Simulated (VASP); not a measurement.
# Mg5Se2 (P6/mmm) in VASP: further runs, part 2 of 2

VASP 6.6.1. The steps go on from the part before.

## Step 3: Single point, PBE

This run uses another cell than the first one, of 28.15 Å³/atom.

Input file INCAR:

```
SYSTEM = Mg5Se2
PREC = Accurate
ENCUT = 600
EDIFF = 1E-6
ISMEAR = 0
SIGMA = 0.2
LREAL = .FALSE.
LASPH = .TRUE.
NELM = 120
ALGO = Normal
ISIF = 2
LWAVE = .FALSE.
LCHARG = .TRUE.
GGA = PE
LELF = .TRUE.
LVHAR = .TRUE.
NBANDS = 20
GGA_COMPAT = .FALSE.
```

Input file KPOINTS:

```
Automatic mesh
0
G
  4 4 3
  0 0 0
```

Input file POSCAR:

```
Mg5Se2
1.0
    5.2025580568     -0.0000000030      0.0000000000
   -2.6012790258      4.5055474433      0.0000000000
    0.0000000000      0.0000000000      8.4057428257
Mg Se
5 2
Direct
    0.3333333333      0.6666666667      0.1776958904
    0.6666666667      0.3333333333      0.1776958904
    0.6666666667      0.3333333333      0.8223041096
    0.3333333333      0.6666666667      0.8223041096
    0.0000000000      0.0000000000      0.5000000000
    0.3333333333      0.6666666667      0.5000000000
    0.6666666667      0.3333333333      0.5000000000
```

Potentials or basis: VASP PAW PBE potentials, release 64 (Mg, Se).

Command:

```console
$ cat potpaw_PBE.64/Mg/POTCAR potpaw_PBE.64/Se/POTCAR > POTCAR
$ mpirun -np 1 vasp_std > vasp.out
```

OUTCAR:

```text
SYSTEM = Mg5Se2
   PREC = Accurate
   ENCUT = 600
   EDIFF = 1E-6
   ISMEAR = 0
   LREAL = .FALSE.
   LASPH = .TRUE.
   NELM = 120
   ISIF = 2
   GGA = PE

 ion  position               nearest neighbor table
   1  0.333  0.667  0.178-   6 2.71   4 2.99   2 3.00   2 3.00   2 3.00
   2  0.667  0.333  0.178-   7 2.71   3 2.99   1 3.00   1 3.00   1 3.00
   3  0.667  0.333  0.822-   7 2.71   2 2.99   4 3.00   4 3.00   4 3.00
   4  0.333  0.667  0.822-   6 2.71   1 2.99   3 3.00   3 3.00   3 3.00
[... 379 lines left out ...]
  Total       -0.1688008     -0.1688008      0.0624419     -0.0000000      0.0000000      0.0000000
  in kB       -1.3726012     -1.3726012      0.5077454     -0.0000000      0.0000000      0.0000000
  external PRESSURE =      -0.7458190 kB  Pullay stress =       0.0000000 kB

 VOLUME and BASIS-vectors are now :
 -----------------------------------------------------------------------------
  energy-cutoff  :      600.00
  volume of cell :      197.03
      direct lattice vectors                 reciprocal lattice vectors
     5.202558057 -0.000000003  0.000000000     0.192213136  0.110974306  0.000000000
    -2.601279026  4.505547443  0.000000000     0.000000000  0.221948612  0.000000000
     0.000000000  0.000000000  8.405742826     0.000000000  0.000000000  0.118966285

 POSITION                                       TOTAL-FORCE (eV/Angst)
 -----------------------------------------------------------------------------------
      0.00000      3.00370      1.49367         0.000000     -0.000000     -0.070947
      2.60128      1.50185      1.49367         0.000000     -0.000000     -0.070947
      2.60128      1.50185      6.91208         0.000000     -0.000000      0.070947
      0.00000      3.00370      6.91208         0.000000     -0.000000      0.070947
      0.00000      0.00000      4.20287         0.000000     -0.000000      0.000000
      0.00000      3.00370      4.20287        -0.000000      0.000000      0.000000
      2.60128      1.50185      4.20287         0.000000     -0.000000      0.000000
 -----------------------------------------------------------------------------------
    total drift:                                0.000000     -0.000000      0.000000

  FREE ENERGIE OF THE ION-ELECTRON SYSTEM (eV)
  ---------------------------------------------------
  free  energy   TOTEN  =       -14.0772360580 eV

  energy  without entropy=      -14.0385139877  energy(sigma->0) =      -14.05787502
```

Run time: 45 s. Hardware: 1 thread of Intel Xeon 8481C, shared host; peak memory 0.34 GiB.

What came out:

* Free energy: -14.0772 eV
* Pressure: -0.1 GPa
* Largest force: 0.071 eV/Å
* Band gap on the k mesh: zero (bands 11 and 12 overlap by 0.32 eV)

Forces in eV/Å, atoms in the order of the input:
```
Mg   0.000  0.000 -0.071
Mg   0.000  0.000 -0.071
Mg   0.000  0.000  0.071
Mg   0.000  0.000  0.071
Mg   0.000  0.000  0.000
Se   0.000  0.000  0.000
Se   0.000  0.000  0.000
```

Levels at points of the mesh, in eV from the Fermi level:
| k point | band 7 | band 8 | band 9 | band 10 | band 11 | band 12 | band 13 | band 14 | band 15 | band 16 |
| --- | --- | --- | --- | --- | --- | --- | --- | --- | --- | --- |
| (0.00, 0.00, 0.00) | -2.48 | -2.09 | -2.09 | -0.53 | -0.44 | 1.59 | 1.59 | 1.65 | 2.10 | 2.23 |
| (0.50, 0.00, 0.00) | -3.33 | -2.26 | -1.16 | -0.07 | -0.04 | 0.62 | 0.66 | 1.13 | 1.17 | 2.16 |

Caveat: semilocal functionals underestimate gaps, and a narrow one can read as zero.

## Step 4: Single point, PBE

This run uses another cell than the first one, of 27.19 Å³/atom.

Input file INCAR:

```
PREC = Accurate
ENCUT = 600
EDIFF = 1E-6
ISMEAR = 0
SIGMA = 0.2
LREAL = F
LASPH = T
NELM = 120
ALGO = Normal
ISIF = 2
LWAVE = F
LCHARG = T
GGA = PE
LELF = T
LVHAR = T
NBANDS = 20
GGA_COMPAT = F
```

Input file KPOINTS:

```
Automatic mesh
0
Gamma
  4 4 2
```

Input file POSCAR:

```
Mg5Se2
1.0
    5.1761423873      0.0000000000      0.0000000000
   -2.5880711937      4.4826708010      0.0000000000
    0.0000000000      0.0000000000      8.2039368572
Mg Se
5 2
Direct
    0.3333333333      0.6666666667      0.8174039908
    0.6666666667      0.3333333333      0.8174039908
    0.6666666667      0.3333333333      0.1825960092
    0.3333333333      0.6666666667      0.1825960092
    0.0000000000      0.0000000000      0.0000000000
    0.3333333333      0.6666666667      0.5000000000
    0.6666666667      0.3333333333      0.5000000000
```

Command:

```console
$ cat potpaw_PBE.64/Mg/POTCAR potpaw_PBE.64/Se/POTCAR > POTCAR
$ mpirun -np 1 vasp_std > vasp.out
```

Run time: 48 s. Hardware: 1 thread of Intel Xeon 8481C, shared host; peak memory 0.34 GiB.

It converged, with:

| Quantity | Value |
| --- | --- |
| Free energy | -13.9409 eV |
| Pressure | -0.1 GPa |
| Largest force | 0.014 eV/Å |
| Band gap on the k mesh | zero (bands 11 and 12 overlap by 1.07 eV) |

Forces in eV/Å, atoms in the order of the input:
```
Mg   0.000  0.000 -0.014
Mg   0.000  0.000 -0.014
Mg   0.000  0.000  0.014
Mg   0.000  0.000  0.014
Mg   0.000  0.000  0.000
Se   0.000  0.000  0.000
Se   0.000  0.000  0.000
```

Stress tensor (GPa, compression positive):
```
 0.15  0.00  0.00
 0.00  0.15  0.00
 0.00  0.00 -0.69
```

Levels at points of the mesh, in eV from the Fermi level:
```csv
k point,band 9,band 10,band 11,band 12,band 13,band 14
"(0.00, 0.00, 0.00)",-0.45,-0.45,1.00,1.00,1.00,1.50
"(0.50, 0.00, 0.00)",-0.49,-0.25,-0.21,0.07,0.48,1.00
"(0.00, 0.00, 0.50)",-0.40,-0.40,0.69,0.69,1.28,1.28
"(0.50, 0.00, 0.50)",-1.35,-0.74,-0.51,-0.08,0.23,1.00
```

Caveat: the k points lie up to 0.38 Å⁻¹ apart, too coarse for converged energies and pressures of a metal.

## Step 5: Overview

| cell | k mesh | gap on the mesh (eV) | pressure (GPa) | largest force (eV/Å) |
| --- | --- | --- | --- | --- |
| a = 5.172, b = 5.172, c = 8.350 Å, angles 90.0, 90.0, 120.0°, 7 atoms, atomic positions A | 4 × 4 × 2 | none | 0.2 | 0.04 |
| a = 5.203, b = 5.203, c = 8.406 Å, angles 90.0, 90.0, 120.0°, 7 atoms, atomic positions B | 4 × 4 × 3 | none | -0.1 | 0.07 |
| a = 5.176, b = 5.176, c = 8.204 Å, angles 90.0, 90.0, 120.0°, 7 atoms, atomic positions C | 4 × 4 × 2 | none | -0.1 | 0.01 |

Alike in all rows: task single point; level PBE; potentials or basis VASP PAW PBE potentials, release 64 (Mg, Se); no spin polarisation; cutoff (eV) 600; smearing gaussian 0.2 eV.

Caveats: some runs use coarse meshes; semilocal functionals underestimate gaps, and a narrow one can read as zero (at least some runs).

Total energies depend on the potentials used, so only differences within one code and one set of settings carry meaning.
